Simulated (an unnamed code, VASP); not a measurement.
# Two plane-wave programs on CdTe

```xyz
6
Lattice="3.3087 -3.3087 0.0000 3.3087 0.0000 -3.3087 6.7617 6.7617 6.7617" Properties=species:S:1:pos:R:3 pbc="T T T"
Cd    5.2390   -1.3784   -1.3784
Cd    5.2390    5.2390    5.2390
Cd    5.2390    1.9303    1.9303
Te   10.2020    3.5846    3.5846
Te   10.2020    0.2759    0.2759
Te    3.5846    0.2759    0.2759
```

Alike in both runs: task single point; functional PBE; k mesh 8 × 8 × 3; occupations gaussian, width 0.05 eV; no spin polarisation.

|  | VASP | unnamed code |
| --- | --- | --- |
| version | VASP 6.6.1 | unnamed code |
| potentials or method | VASP PAW PBE potentials, release 64 (Cd, Te), cutoff 500 eV | scalar-relativistic, plane waves, PAW |
| valence electrons in the cell | 54 | 108 |

VASP gave:

```
gap on the k mesh at the Fermi level (eV)                     : 0.48
least direct gap on the mesh (eV)                             : 0.48
pressure (GPa)                                                : -0.4
traceless stress, the component that is largest in VASP (GPa) : -0.36
rms of the force components (eV/Å)                            : 0.177
```

Q: Estimate the unnamed code's values.

A: gap on the k mesh at the Fermi level (eV): 0.48; least direct gap on the mesh (eV): 0.48; pressure (GPa): -0.5; traceless stress, the component that is largest in VASP (GPa): -0.35; rms of the force components (eV/Å): 0.174.

Atom by atom the forces differ by 0.002 eV/Å (rms over components). VASP's potentials hold 54 valence electrons a cell and the unnamed code's 108, so a difference there can come from the potentials and not from the codes.

Neither program's run includes spin-orbit coupling.

How long it took:

|  | VASP | unnamed code |
| --- | --- | --- |
| wall time | not given | 18 s |
| run on | 1 core | 2 threads |
| processor | Intel Xeon 6975P-C | AMD EPYC 7R43 (Zen 3) |
| launch command | `mpirun -np 1 vasp_std > vasp.out` | `dft run input.yaml --threads 2 --pin off --max-ram 5120MiB --backend cpu --events-out ev --progress --plain --runs-dir out` |

Each time is that of a single run on a shared host, so it is rough. A time includes anything else that the run computed. The unnamed code was a development build.
